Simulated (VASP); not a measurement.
**Ta: single point with r2SCAN**

The system is Ta.

```xyz
1
Lattice="-1.6513 1.6513 1.8370 1.6513 -1.6513 1.8370 1.6513 1.6513 -1.8370" Properties=species:S:1:pos:R:3 pbc="T T T"
Ta    0.0000    0.0000    0.0000
```

This cell differs from its parent crystal: strain +0.1125 x Voigt [0, 0, 1, 0, 0, 0].

```
Program                : VASP 6.6.1
Task                   : single point
Functional             : r2SCAN
Potentials or basis    : VASP PAW PBE potentials, release 64 (Ta_pv)
Cutoff                 : 520 eV
k mesh                 : 20 × 20 × 20
Occupations            : gaussian, width 0.15 eV
Spin                   : no spin polarisation
Dipole correction      : no
Further INCAR settings : ALGO = Normal; EDIFF = 1e-06; NBANDS = 12
```

The pressure is -16.1 GPa and the band gap on the k mesh is zero (an odd number of electrons rules out a gap without spin polarisation).

Stress tensor (GPa, compression positive):
```
-13.88   0.00   0.00
  0.00 -13.88   0.00
  0.00   0.00 -20.64
```

Levels at points of the mesh, in eV from the Fermi level:
```
           k point  band 1  band 2  band 3  band 4  band 5  band 6  band 7  band 8  band 9  band 10
(0.00, 0.00, 0.00)  -34.73  -34.72  -34.72   -7.96    0.47    0.47    1.67    2.99    4.53    11.54
(0.50, 0.00, 0.00)  -35.60  -34.97  -34.73   -4.19   -0.83    0.78    2.78    4.86    6.82    10.37
(0.50, 0.50, 0.00)  -35.56  -35.05  -34.78   -4.06   -2.10    1.48    4.76    5.17    7.13    11.05
(0.50, 0.50, 0.50)  -35.45  -35.25  -35.25   -3.52   -3.23    6.03    6.20    6.33    6.33     8.98
```

It took 7.6 min on 1 thread of Oxide Virtual Turin-like Processor, on a shared host, peak memory 0.23 GiB.

Caveat: the cell differs from its parent crystal (strain +0.1125 x Voigt [0, 0, 1, 0, 0, 0]); the stress differs along the axes, from -21 to -14 GPa; the PAW data sets were made with another functional, which shifts forces and pressure a little; spin-orbit coupling is left out, which moves the levels of the heavy elements.
